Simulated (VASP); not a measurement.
# V (Im-3m) in VASP: single point with PBE

Aim: the single point of V with PBE.

Program: VASP 6.6.1. These are calculated values, not measurements. Logs are shortened: lines on timing, memory, paths and dates and some standing lists are left out, and cuts for length are marked.

### 1 The cell of the first run

The structure is cubic, space group Im-3m (No. 229). The conventional cell has a = 2.999 Å, b = 2.999 Å, c = 2.999 Å, α = 90.00°, β = 90.00°, γ = 90.00°. Within 3.4 Å of V (site symmetry m-3m) lie 14 V at 2.60 to 3.00 Å.

### 2 Single point, PBE, collinear spin (13.48 Å³/atom)

INCAR

```
SYSTEM = V
  PREC = Accurate
  ENCUT = 500
  EDIFF = 1E-6
  ISMEAR = 0
  SIGMA = 0.05
  LREAL = .False.
  LASPH = .True.
  NELM = 200
  ALGO = Normal
  ISIF = 2
  LWAVE = .False.
  LCHARG = .False.
  ISPIN = 2
  MAGMOM = 0.05
  LORBIT = 11
  LMAXMIX = 4
  GGA = PE
  NBANDS = 16
  GGA_COMPAT = .False.
```

KPOINTS

```
regular mesh
0
Gamma
  10 10 10
  0 0 0
```

POSCAR

```
V
1.0
   -1.4993731754      1.4993731754      1.4993731754
    1.4993731754     -1.4993731754      1.4993731754
    1.4993731754      1.4993731754     -1.4993731754
V
1
Direct
    0.0000000000      0.0000000000      0.0000000000
```

Potentials or basis: VASP PAW PBE potentials, release 64 (V_sv).

On the command line:

```console
> cat potpaw_PBE.64/V_sv/POTCAR > POTCAR
> mpirun -np 1 vasp_std > vasp.out
```

OUTCAR:

```text
SYSTEM = V
   PREC = Accurate
   ENCUT = 500
   EDIFF = 1E-6
   ISMEAR = 0
   LREAL = .False.
   LASPH = .True.
   NELM = 200
   ISIF = 2
   ISPIN = 2
   LORBIT = 11
   GGA = PE

 ion  position               nearest neighbor table
   1  0.000  0.000  0.000-

  LATTYP: Found a body centered cubic cell.
 ALAT       =     2.9987463508

  Lattice vectors:

 A1 = (  -1.4993731754,   1.4993731754,   1.4993731754)
 A2 = (   1.4993731754,  -1.4993731754,   1.4993731754)
 A3 = (   1.4993731754,   1.4993731754,  -1.4993731754)

Analysis of symmetry for initial positions (statically):
=====================================================================
 Subroutine PRICEL returns:
 Original cell was already a primitive cell.

 Routine SETGRP: Setting up the symmetry group for a
 body centered cubic supercell.

 Subroutine GETGRP returns: Found 48 space group operations
 (whereof 48 operations were pure point group operations)
 out of a pool of 48 trial point group operations.

The static configuration has the point symmetry O_h .

Analysis of symmetry for dynamics (positions and initial velocities):
=====================================================================
 Subroutine PRICEL returns:
 Original cell was already a primitive cell.

 Routine SETGRP: Setting up the symmetry group for a
 body centered cubic supercell.

 Subroutine GETGRP returns: Found 48 space group operations
 (whereof 48 operations were pure point group operations)
 out of a pool of 48 trial point group operations.

The dynamic configuration has the point symmetry O_h .

Analysis of structural, dynamic, and magnetic symmetry:
=====================================================================
 Subroutine PRICEL returns:
 Original cell was already a primitive cell.

 Routine SETGRP: Setting up the symmetry group for a
 body centered cubic supercell.

 Subroutine GETGRP returns: Found 48 space group operations
 (whereof 48 operations were pure point group operations)
 out of a pool of 48 trial point group operations.

The overall configuration has the point symmetry O_h .

 Subroutine INISYM returns: Found 48 space group operations
 (whereof 48 operations are pure point group operations),
 and found     1 'primitive' translations

----------------------------------------------------------------------------------------

                                     Primitive cell

[... 103 lines left out ...]
   ISMEAR =     0;   SIGMA  =   0.05  broadening in eV -4-tet -1-fermi 0-gaus
   EFERMI_NEDOS =   21; number of points for ismear=-14 and -15
   IALGO  =     38    algorithm
   IMIX   =      4    mixing-type and parameters
     AMIX     =   0.40;   BMIX     =  1.00
     AMIX_MAG =   1.60;   BMIX_MAG =  1.00
  volume/ion in A,a.u.               =      13.48        90.99
  Fermi-wavevector in a.u.,A,eV,Ry     =   1.617309  3.056270 35.588581  2.615687
  Thomas-Fermi vector in A             =   2.711754
   LORBIT       =     11    0 simple, 1 ext, 2 COOP (PROOUT), +10 PAW based schemes
   GGA     = PE    functional components
   LHFCALC =     F    Hartree Fock is set to
   AEXX    =    0.0000 exact exchange contribution
   IVDW    =     0    specifies the selected vdW correction
   LEPSILON=     F    determine dielectric tensor
   LRPA    =     F    only Hartree local field effects (RPA)
 spin polarized calculation
 Gauss-broadening in eV      SIGMA  =   0.05
  energy-cutoff  :      500.00
  volume of cell :       13.48
 maximum number of plane-waves:       370
   NGX =  9   NGY =  9   NGZ =  9

 number of electron      12.9999990 magnetization       0.0014238

 number of electron      12.9999990 magnetization      -0.0000140

 Free energy of the ion-electron system (eV)
  ---------------------------------------------------
  ext. energy  EPLUGINS =         0.00000000
  ---------------------------------------------------
  free energy    TOTEN  =        -8.99202905 eV

  energy without entropy =       -8.98990479  energy(sigma->0) =       -8.99096692

 E-fermi :   9.6838     XC(G=0): -12.9070

 val. band max:        9.6821057373   @ k =   0.1000   0.1000   0.0000
 cond. band min:       9.7119158039   @ k =  -0.4000   0.4000   0.1000
 fundamental gap:      0.0298100665
 Fermi energy:         9.6838412850

 spin component 1

 k-point     1 :       0.0000    0.0000    0.0000
  band No.  band energies     occupation
      1     -54.0878      1.00000
      2     -27.3877      1.00000
      3     -27.3877      1.00000
      4     -27.3877      1.00000
      5       3.1088      1.00000
      6      10.0644      0.00000
[... 435 lines left out ...]
      5       6.1608      1.00000
      6       9.3077      1.00000
[... 8 lines left out ...]
     15      35.1411      0.00000
     16      37.2552      0.00000

 [... further k-points ...]

 spin component 2

 k-point     1 :       0.0000    0.0000    0.0000
  band No.  band energies     occupation
      1     -54.0883      1.00000
      2     -27.3881      1.00000
      3     -27.3881      1.00000
      4     -27.3881      1.00000
      5       3.1088      1.00000
      6      10.0645      0.00000
[... 435 lines left out ...]
      5       6.1608      1.00000
      6       9.3078      1.00000
[... 8 lines left out ...]
     15      35.1410      0.00000
     16      37.2553      0.00000

 [... further k-points ...]

------------------------ aborting loop because EDIFF is reached ----------------------------------------

  FORCE on cell =-STRESS in cart. coord.  units (eV):
  Direction    XX          YY          ZZ          XY          YZ          ZX
  --------------------------------------------------------------------------------------
  -------------------------------------------------------------------------------------
  Total        0.0752046      0.0752046      0.0752046     -0.0000000     -0.0000000      0.0000000
  in kB        8.9364712      8.9364712      8.9364712     -0.0000000     -0.0000000      0.0000000
  external PRESSURE =       8.9364712 kB  Pullay stress =       0.0000000 kB

 VOLUME and BASIS-vectors are now :
 -----------------------------------------------------------------------------
  energy-cutoff  :      500.00
  volume of cell :       13.48
      direct lattice vectors                 reciprocal lattice vectors
    -1.499373175  1.499373175  1.499373175     0.000000000  0.333472686  0.333472686
     1.499373175 -1.499373175  1.499373175     0.333472686  0.000000000  0.333472686
     1.499373175  1.499373175 -1.499373175     0.333472686  0.333472686  0.000000000

 POSITION                                       TOTAL-FORCE (eV/Angst)
 -----------------------------------------------------------------------------------
      0.00000      0.00000      0.00000        -0.000000     -0.000000     -0.000000
 -----------------------------------------------------------------------------------
    total drift:                                0.000000     -0.000000      0.000000

  FREE ENERGIE OF THE ION-ELECTRON SYSTEM (eV)
  ---------------------------------------------------
  free  energy   TOTEN  =        -8.9920290500 eV

  energy  without entropy=       -8.9899047928  energy(sigma->0) =       -8.99096692

 total charge

# of ion       s       p       d       tot
------------------------------------------
    1        2.342   6.232   3.065  11.639

 magnetization (x)

# of ion       s       p       d       tot
------------------------------------------
    1        0.000   0.000   0.000   0.000
```

Run time: 13 s. Hardware: 1 thread of Intel Xeon 8481C, shared host; peak memory 0.14 GiB.

Results:

```
Free energy                                           : -8.9920 eV
Pressure                                              : 0.9 GPa
Net moment                                            : 0.00 μB per cell
Valence electrons inside the program's atomic spheres : V 11.64
```
